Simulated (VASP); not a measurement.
# BaTiO3 (R3m) in VASP: further runs

The runs below take BaTiO3 through single point, with LDA.

All numbers are computed with VASP 6.6.1; they aren't measurements. Logs are shortened: lines on timing, memory, paths and dates and some standing lists are left out, and cuts for length are marked.

**1. The cell of the first run**

The typed cell holds 5 atoms: a = 3.781 Å, b = 3.781 Å, c = 3.781 Å, α = 90.00°, β = 90.00°, γ = 90.00°.

**2. Single point, LDA (10.81 Å³/atom)**

Contents of INCAR:

```
ALGO = Normal
EDIFF = 1E-6
ENCUT = 600
GGA = CA
GGA_COMPAT = F
ISIF = 2
ISMEAR = 0
LASPH = T
LCHARG = F
LREAL = F
LWAVE = F
NBANDS = 28
NELM = 120
PREC = Accurate
SIGMA = 0.02
```

Contents of KPOINTS:

```
k-points
0
Gamma
  6 6 6
```

Contents of POSCAR:

```
BaTiO3
1.0
    2.6733324958      1.5434492360      2.1827870576
   -2.6733324958      1.5434492360      2.1827870576
    0.0000000000     -3.0868984722      2.1827870575
Ba Ti O
1 1 3
Direct
    0.0037911329      0.0037911329      0.0037911329
    0.5036767427      0.5036767427      0.5036767427
    0.5039064165      0.5039064165      0.0039192914
    0.0039192914      0.5039064165      0.5039064165
    0.5039064165      0.0039192914      0.5039064165
```

Potentials or basis: VASP PAW LDA potentials, release 64 (Ba_sv, Ti_sv, O).

Started as:

```
> cat potpaw_LDA.64/Ba_sv/POTCAR potpaw_LDA.64/Ti_sv/POTCAR potpaw_LDA.64/O/POTCAR > POTCAR
> mpirun -np 1 vasp_std > vasp.out
```

OUTCAR:

```text
EDIFF = 1E-6
   ENCUT = 600
   GGA = CA
   ISIF = 2
   ISMEAR = 0
   LASPH = T
   LREAL = F
   NELM = 120
   PREC = Accurate

 ion  position               nearest neighbor table
   1  0.004  0.004  0.004-   3 2.67   4 2.67   5 2.67   4 2.67   5 2.67   5 2.67   4 2.67   3 2.67
                             3 2.67   3 2.67   4 2.67   5 2.67   2 3.27   2 3.27   2 3.27   2 3.27
   2  0.504  0.504  0.504-   4 1.89   5 1.89   3 1.89   5 1.89   4 1.89   3 1.89   1 3.27   1 3.27
                             1 3.27   1 3.27   1 3.27   1 3.27   1 3.27   1 3.27
   3  0.504  0.504  0.004-   2 1.89   2 1.89   1 2.67   1 2.67   1 2.67   1 2.67
   4  0.004  0.504  0.504-   2 1.89   2 1.89   1 2.67   1 2.67   1 2.67   1 2.67
   5  0.504  0.004  0.504-   2 1.89   2 1.89   1 2.67   1 2.67   1 2.67   1 2.67

  LATTYP: Found a simple cubic cell.
 ALAT       =     3.7806747435

  Lattice vectors:

 A1 = (   2.6733324958,   1.5434492360,   2.1827870576)
 A2 = (  -2.6733324958,   1.5434492360,   2.1827870576)
 A3 = (   0.0000000000,  -3.0868984722,   2.1827870575)

Analysis of symmetry for initial positions (statically):
=====================================================================
 Subroutine PRICEL returns:
 Original cell was already a primitive cell.

 Routine SETGRP: Setting up the symmetry group for a
 simple cubic supercell.

 Subroutine GETGRP returns: Found  6 space group operations
 (whereof  6 operations were pure point group operations)
 out of a pool of 48 trial point group operations.

The static configuration has the point symmetry C_3v.

Analysis of symmetry for dynamics (positions and initial velocities):
=====================================================================
 Subroutine PRICEL returns:
 Original cell was already a primitive cell.

 Routine SETGRP: Setting up the symmetry group for a
 simple cubic supercell.

 Subroutine GETGRP returns: Found  6 space group operations
 (whereof  6 operations were pure point group operations)
 out of a pool of 48 trial point group operations.

The dynamic configuration has the point symmetry C_3v.

 Subroutine INISYM returns: Found  6 space group operations
 (whereof  6 operations are pure point group operations),
 and found     1 'primitive' translations

----------------------------------------------------------------------------------------

                                     Primitive cell

  volume of cell :      54.0391

  direct lattice vectors                    reciprocal lattice vectors
     2.673332496  1.543449236  2.182787058     0.187032478  0.107983251  0.152709964
    -2.673332496  1.543449236  2.182787058    -0.187032478  0.107983251  0.152709964
     0.000000000 -3.086898472  2.182787058     0.000000000 -0.215966503  0.152709964

  length of vectors
     3.780674743  3.780674743  3.780674743     0.264503050  0.264503050  0.264503050

  position of ions in fractional coordinates (direct lattice)
     0.003791133  0.003791133  0.003791133
     0.503676743  0.503676743  0.503676743
     0.503906417  0.503906417  0.003919291
     0.003919291  0.503906417  0.503906417
     0.503906417  0.003919291  0.503906417

  ion indices of the primitive-cell ions
   primitive index   ion index
                 1           1
                 2           2
                 3           3
                 4           4
                 5           5

----------------------------------------------------------------------------------------

 KPOINTS: k-points

Automatic generation of k-mesh.
 Grid dimensions read from file:
 generate k-points for:    6    6    6

 Generating k-lattice:

  Cartesian coordinates                     Fractional coordinates (reciprocal lattice)
     0.031172080  0.017997209  0.025451661     0.166666667 -0.000000000  0.000000000
    -0.031172080  0.017997209  0.025451661    -0.000000000  0.166666667  0.000000000
     0.000000000 -0.035994417  0.025451661     0.000000000  0.000000000  0.166666667

  Length of vectors
     0.044083842  0.044083842  0.044083842

  Shift w.r.t. Gamma in fractional coordinates (k-lattice)
     0.000000000  0.000000000  0.000000000

 Subroutine IBZKPT returns following result:
 ===========================================

 Found     32 irreducible k-points:

 Following reciprocal coordinates:
            Coordinates               Weight
  0.000000  0.000000  0.000000      1.000000
  0.166667  0.000000  0.000000      6.000000
  0.333333  0.000000 -0.000000      6.000000
  0.500000  0.000000  0.000000      3.000000
  0.166667  0.166667  0.000000      6.000000
 -0.166667  0.166667  0.000000      6.000000
[... 16 lines left out ...]
 -0.166667  0.333333  0.333333      6.000000
  0.500000  0.333333  0.166667     12.000000
 [... further k-points ...]
   k-points           NKPTS =     32   k-points in BZ     NKDIM =     32   number of bands    NBANDS=     28
   number of dos      NEDOS =    301   number of ions     NIONS =      5
   total plane-waves  NPLWV =  27000
   dimension x,y,z NGX =    30 NGY =   30 NGZ =   30
   dimension x,y,z NGXF=    60 NGYF=   60 NGZF=   60
   ions per type =               1   1   3
   NGX,Y,Z   is equivalent  to a cutoff of  13.19, 13.19, 13.19 a.u.
   NGXF,Y,Z  is equivalent  to a cutoff of  26.38, 26.38, 26.38 a.u.
 SYSTEM =  unknown system
   PREC   = accura    normal or accurate (medium, high low for compatibility)
   ISTART =      0    job   : 0-new  1-cont  2-samecut
   ICHARG =      2    charge: 1-file 2-atom 10-const
   ISPIN  =      1    spin polarized calculation?
   LNONCOLLINEAR =      F non collinear calculations
   LSORBIT =      F    spin-orbit coupling
   LASPH  =      T    aspherical Exc in radial PAW
   ENCUT  =  600.0 eV  44.10 Ry    6.64 a.u.   7.55  7.55  7.55*2*pi/ulx,y,z
   NELM   =    120;   NELMIN=  2; NELMDL= -5     # of ELM steps
   EDIFF  = 0.1E-05   stopping-criterion for ELM
   LREAL  =      F    real-space projection
[... 7 lines left out ...]
   TEBEG  =    0.0;   TEEND  =   0.0 temperature during run
   PSTRESS=    0.0 pullay stress
   NELECT =      40.0000    total number of electrons
   NUPDOWN=      -1.0000    fix difference up-down
   EMIN   =  10.00;   EMAX   =-10.00  energy-range for DOS
   EFERMI =   0.00;   METHOD = LEGACY
   ISMEAR =     0;   SIGMA  =   0.02  broadening in eV -4-tet -1-fermi 0-gaus
   EFERMI_NEDOS =   21; number of points for ismear=-14 and -15
   IALGO  =     38    algorithm
   IMIX   =      4    mixing-type and parameters
     AMIX     =   0.40;   BMIX     =  1.00
     AMIX_MAG =   1.60;   BMIX_MAG =  1.00
  volume/ion in A,a.u.               =      10.81        72.93
  Fermi-wavevector in a.u.,A,eV,Ry     =   1.480899  2.798494 29.838428  2.193063
  Thomas-Fermi vector in A             =   2.594876
   LORBIT       =      0    0 simple, 1 ext, 2 COOP (PROOUT), +10 PAW based schemes
   GGA     = CA    functional components
   LHFCALC =     F    Hartree Fock is set to
   AEXX    =    0.0000 exact exchange contribution
   IVDW    =     0    specifies the selected vdW correction
   LEPSILON=     F    determine dielectric tensor
   LRPA    =     F    only Hartree local field effects (RPA)
 non-spin polarized calculation
 Gauss-broadening in eV      SIGMA  =   0.02
  energy-cutoff  :      600.00
  volume of cell :       54.04
 maximum number of plane-waves:      1856
   NGX = 15   NGY = 15   NGZ = 15

 number of electron      40.0000002 magnetization

 Free energy of the ion-electron system (eV)
  ---------------------------------------------------
  ext. energy  EPLUGINS =         0.00000000
  ---------------------------------------------------
  free energy    TOTEN  =       -43.42336565 eV

  energy without entropy =      -43.42336565  energy(sigma->0) =      -43.42336565

 E-fermi :   5.2631     XC(G=0): -12.6324

 val. band max:        5.0596948328   @ k =   0.0000   0.0000   0.0000
 cond. band min:       6.9276844150   @ k =   0.0000   0.0000   0.0000
 fundamental gap:      1.8679895822
 Fermi energy:         5.2631151861

 k-point     1 :       0.0000    0.0000    0.0000
  band No.  band energies     occupation
      1     -50.1702      2.00000
      2     -26.9120      2.00000
      3     -26.9120      2.00000
      4     -26.9120      2.00000
      5     -19.4533      2.00000
      6     -11.9070      2.00000
[... 20 lines left out ...]
     27      10.3844      0.00000
     28      14.2915      0.00000

 k-point     2 :       0.1667    0.0000    0.0000
  band No.  band energies     occupation
      1     -50.1694      2.00000
      2     -26.9445      2.00000
      3     -26.9106      2.00000
      4     -26.9106      2.00000
      5     -19.3797      2.00000
      6     -12.0422      2.00000
[... 20 lines left out ...]
     27      11.1790      0.00000
     28      14.3210      0.00000

 k-point     3 :       0.3333    0.0000   -0.0000
  band No.  band energies     occupation
      1     -50.1680      2.00000
      2     -27.0083      2.00000
      3     -26.9078      2.00000
      4     -26.9078      2.00000
      5     -19.2252      2.00000
      6     -12.4468      2.00000
[... 20 lines left out ...]
     27      12.4996      0.00000
     28      13.9935      0.00000

 k-point     4 :       0.5000    0.0000    0.0000
  band No.  band energies     occupation
      1     -50.1672      2.00000
      2     -27.0397      2.00000
      3     -26.9064      2.00000
      4     -26.9064      2.00000
      5     -19.1437      2.00000
      6     -12.6587      2.00000
[... 578 lines left out ...]
     27      14.2261      0.00000
     28      14.4492      0.00000

 k-point    23 :      -0.1667    0.3333    0.3333
  band No.  band energies     occupation
      1     -50.1651      2.00000
      2     -26.9996      2.00000
      3     -26.9971      2.00000
      4     -26.9342      2.00000
      5     -19.0369      2.00000
      6     -11.8788      2.00000
[... 20 lines left out ...]
     27      14.2261      0.00000
     28      14.4492      0.00000

 k-point    24 :       0.5000    0.3333    0.1667
  band No.  band energies     occupation
      1     -50.1643      2.00000
      2     -27.0284      2.00000
      3     -26.9959      2.00000
      4     -26.9327      2.00000
      5     -18.9880      2.00000
      6     -11.8321      2.00000
[... 20 lines left out ...]
     27      14.1843      0.00000
     28      14.6628      0.00000

 [... further k-points ...]
[... 5 lines left out ...]
  --------------------------------------------------------------------------------------
  -------------------------------------------------------------------------------------
  Total       11.5737075     11.5737075     11.5727855     -0.0000000     -0.0000000      0.0000000
  in kB      343.1429936    343.1429936    343.1156579     -0.0000000     -0.0000000      0.0000000
  external PRESSURE =     343.1338817 kB  Pullay stress =       0.0000000 kB

 VOLUME and BASIS-vectors are now :
 -----------------------------------------------------------------------------
  energy-cutoff  :      600.00
  volume of cell :       54.04
      direct lattice vectors                 reciprocal lattice vectors
     2.673332496  1.543449236  2.182787058     0.187032478  0.107983251  0.152709964
    -2.673332496  1.543449236  2.182787058    -0.187032478  0.107983251  0.152709964
     0.000000000 -3.086898472  2.182787058     0.000000000 -0.215966503  0.152709964

 POSITION                                       TOTAL-FORCE (eV/Angst)
 -----------------------------------------------------------------------------------
      0.00000     -0.00000      0.02483         0.000000     -0.000000      0.001730
      0.00000     -0.00000      3.29826         0.000000     -0.000000      0.007892
      0.00000      1.54341      2.20840         0.000000      0.004972     -0.003207
     -1.33663     -0.77170      2.20840        -0.004306     -0.002486     -0.003207
      1.33663     -0.77170      2.20840         0.004306     -0.002486     -0.003207
 -----------------------------------------------------------------------------------
    total drift:                                0.000000     -0.000001     -0.001056

  FREE ENERGIE OF THE ION-ELECTRON SYSTEM (eV)
  ---------------------------------------------------
  free  energy   TOTEN  =       -43.4233656496 eV

  energy  without entropy=      -43.4233656496  energy(sigma->0) =      -43.42336565
```

It took 58 s on 1 thread of Intel Xeon 8481C, shared host; peak memory 0.19 GiB.

Results:

```yaml
Free_energy: -43.4234 eV
Pressure: 34.3 GPa
Largest_force: 0.008 eV/Å
Band_gap_on_the_k_mesh: 1.87 eV
```

Forces in eV/Å, atoms in the order of the input:
```
Ba   0.000  0.000  0.002
Ti   0.000  0.000  0.008
O    0.000  0.005 -0.003
O   -0.004 -0.002 -0.003
O    0.004 -0.002 -0.003
```

Caveat: the cell stands under pressure; spin-orbit coupling is left out, which moves the levels of the heavy elements. A k mesh can miss the band edges.

**3. Single point, LDA (11.54 Å³/atom)**

This run uses another cell than the first one, of 11.54 Å³/atom.

Contents of INCAR:

```
PREC = Accurate ; ENCUT = 600
EDIFF = 1E-6 ; ISMEAR = 0
SIGMA = 0.02 ; LREAL = False
LASPH = True ; NELM = 120
ALGO = Normal ; ISIF = 2
LWAVE = False ; LCHARG = True
GGA = CA ; LELF = True
LVHAR = True ; NBANDS = 28
GGA_COMPAT = False
```

Contents of KPOINTS:

```
regular mesh
0
Gamma
  6 6 6
```

Edit POSCAR of step 2 so:

```diff
@@ -2,5 +2,5 @@
 1.0
-    2.6733324958      1.5434492360      2.1827870576
-   -2.6733324958      1.5434492360      2.1827870576
-    0.0000000000     -3.0868984722      2.1827870575
+    2.7327592394      1.5777592825      2.2313092399
+   -2.7327592394      1.5777592825      2.2313092399
+    0.0000000000     -3.1555185650      2.2313092398
 Ba Ti O
```

Potentials or basis: VASP PAW LDA potentials, release 64 (Ba_sv, Ti_sv, O).

Started as:

```
> cat potpaw_LDA.64/Ba_sv/POTCAR potpaw_LDA.64/Ti_sv/POTCAR potpaw_LDA.64/O/POTCAR > POTCAR
> mpirun -np 1 vasp_std > vasp.out
```

Run time: 29 s. Hardware: 1 thread of Intel Xeon 8481C, shared host; peak memory 0.2 GiB.

It converged, with:

```yaml
Free_energy: -43.9843 eV
Pressure: 14.7 GPa
Band_gap_on_the_k_mesh: 1.84 eV (least direct gap 1.86 eV)
```

Levels at points of the mesh, in eV from the valence-band top:
| k point | band 16 | band 17 | band 18 | band 19 | band 20 | band 21 | band 22 | band 23 | band 24 | band 25 |
| --- | --- | --- | --- | --- | --- | --- | --- | --- | --- | --- |
| (0.00, 0.00, 0.00) | -1.29 | -1.29 | -0.02 | -0.02 | -0.02 | 1.84 | 1.84 | 1.84 | 4.65 | 4.65 |
| (0.50, 0.00, 0.00) | -2.10 | -1.97 | -1.97 | -0.70 | -0.70 | 2.06 | 4.00 | 4.00 | 4.72 | 7.03 |
| (0.50, 0.50, 0.00) | -3.16 | -1.66 | -0.78 | -0.78 | -0.11 | 4.02 | 4.02 | 4.46 | 5.73 | 8.43 |
| (0.50, 0.50, 0.50) | -2.31 | -2.31 | 0.00 | 0.00 | 0.00 | 4.83 | 4.83 | 4.83 | 7.16 | 7.16 |

Caveat: the cell stands under pressure; spin-orbit coupling is left out, which moves the levels of the heavy elements. A k mesh can miss the band edges.

**4. Single point, LDA**

This run uses another cell than the first one, of 12.28 Å³/atom.

Contents of INCAR:

```
SYSTEM = BaTiO3
PREC = Accurate
ENCUT = 600
EDIFF = 1E-6
ISMEAR = 0
SIGMA = 0.02
LREAL = .False.
LASPH = .True.
NELM = 120
ALGO = Normal
ISIF = 2
LWAVE = .False.
LCHARG = .False.
NBANDS = 28
GGA_COMPAT = .False.
```

Contents of KPOINTS:

```
regular mesh
0
Gamma
  6 6 6
  0 0 0
```

Contents of POSCAR:

```
BaTiO3
1.0
    2.7880184327      1.6096631926      2.2805698130
   -2.7880184327      1.6096631926      2.2805698130
    0.0000000000     -3.2193263853      2.2805698130
Ba Ti O
1 1 3
Direct
   -0.0009337855     -0.0009337855     -0.0009337855
    0.4902097479      0.4902097479      0.4902097479
    0.5085532726      0.5085532726      0.0128174923
    0.0128174923      0.5085532726      0.5085532726
    0.5085532726      0.0128174923      0.5085532726
```

Started as:

```
> cat potpaw_LDA.64/Ba_sv/POTCAR potpaw_LDA.64/Ti_sv/POTCAR potpaw_LDA.64/O/POTCAR > POTCAR
> mpirun -np 1 vasp_std > vasp.out
```

It took 36 s on 1 thread of Intel Xeon 8481C, shared host; peak memory 0.2 GiB.

It converged, with:

```
Free energy            : -44.1658 eV
Pressure               : 2.3 GPa
Largest force          : 0.089 eV/Å
Band gap on the k mesh : 2.09 eV (least direct gap 2.34 eV)
```

Forces in eV/Å, atoms in the order of the input:
```
Ba   0.000  0.000  0.034
Ti   0.000  0.000  0.089
O    0.000  0.038 -0.041
O   -0.033 -0.019 -0.041
O    0.033 -0.019 -0.041
```

Levels at points of the mesh, in eV from the valence-band top:
```
           k point  band 18  band 19  band 20  band 21  band 22  band 23
(0.00, 0.00, 0.00)    -0.35    -0.24    -0.24     2.09     2.09     2.21
(0.50, 0.00, 0.00)    -1.77    -0.87    -0.78     2.29     3.82     3.88
(0.50, 0.50, 0.00)    -0.85    -0.83    -0.10     3.87     3.88     4.25
(0.50, 0.50, 0.50)    -0.01    -0.01     0.00     4.49     4.57     4.57
```

Caveat: spin-orbit coupling is left out, which moves the levels of the heavy elements.

(Continued in part 2 of 2.)
